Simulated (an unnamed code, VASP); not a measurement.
## Two plane-wave programs on Ga4SnS3

```xyz
16
Lattice="3.5818 0.0000 0.0000 -1.7909 3.1019 0.0000 0.0000 0.0000 36.9583" Properties=species:S:1:pos:R:3 pbc="T T T"
Ga    0.0000    0.0000   35.7254
Ga    0.0000    0.0000    1.2329
Ga    1.7909    1.0340   10.0729
Ga    1.7909    1.0340    7.6033
Ga    1.7909    1.0340   14.8306
Ga    0.0000    2.0679   26.8854
Ga    0.0000    2.0679   29.3550
Ga    0.0000    2.0679   22.1277
Sn    0.0000    2.0679   17.1906
Sn    1.7909    1.0340   19.7677
S     1.7909    1.0340   34.6197
S     0.0000    2.0679    2.3386
S     0.0000    0.0000   11.1835
S     0.0000    0.0000    6.4981
S     0.0000    0.0000   25.7748
S     0.0000    0.0000   30.4602
```

Alike in both runs: functional PBE; k mesh 12 × 12 × 1; occupations gaussian, width 0.1 eV; no spin polarisation.

The unnamed code relaxed the structure, and its values are those at the end. VASP's run is a single point on that final structure, the one shown.

```csv
,VASP,unnamed code
version,VASP 6.6.1,unnamed code
potentials or method,"VASP PAW PBE potentials, release 64 (Ga_d, Sn_d, S)","scalar-relativistic, plane waves, PAW"
plane-wave cutoff (eV),520,420
valence electrons in the cell,168,168
```

The unnamed code gave:

```
gap on the k mesh at the Fermi level (eV) : none
pressure (GPa)                            : 0.0
rms of the force components (eV/Å)        : 0.002
```

Question: Which values does VASP return?

Answer: gap on the k mesh at the Fermi level (eV): none; pressure (GPa): 0.0; rms of the force components (eV/Å): 0.004.

A gap of «none» marks a metal or a gap that the smearing closes. With one functional, cell and mesh, what is left measures potentials, basis and numerics.

How long it took:

|  | unnamed code | VASP |
| --- | --- | --- |
| wall time | 167 s | not given |
| run on | 1 thread | 1 core |
| processor | AMD EPYC 9R45 (Zen 5) | Intel Xeon 8259CL |
| launch command | `dft run input.yaml --threads 1 --pin off --max-ram 2560MiB --backend cpu --events-out ev --progress --plain --runs-dir out` | `mpirun -np 1 vasp_std > vasp.out` |

Each time is that of a single run on a shared host, so it is rough. The unnamed code's time covers its whole relaxation, of 7 steps. The unnamed code was a development build. These times show the scale of the cost.
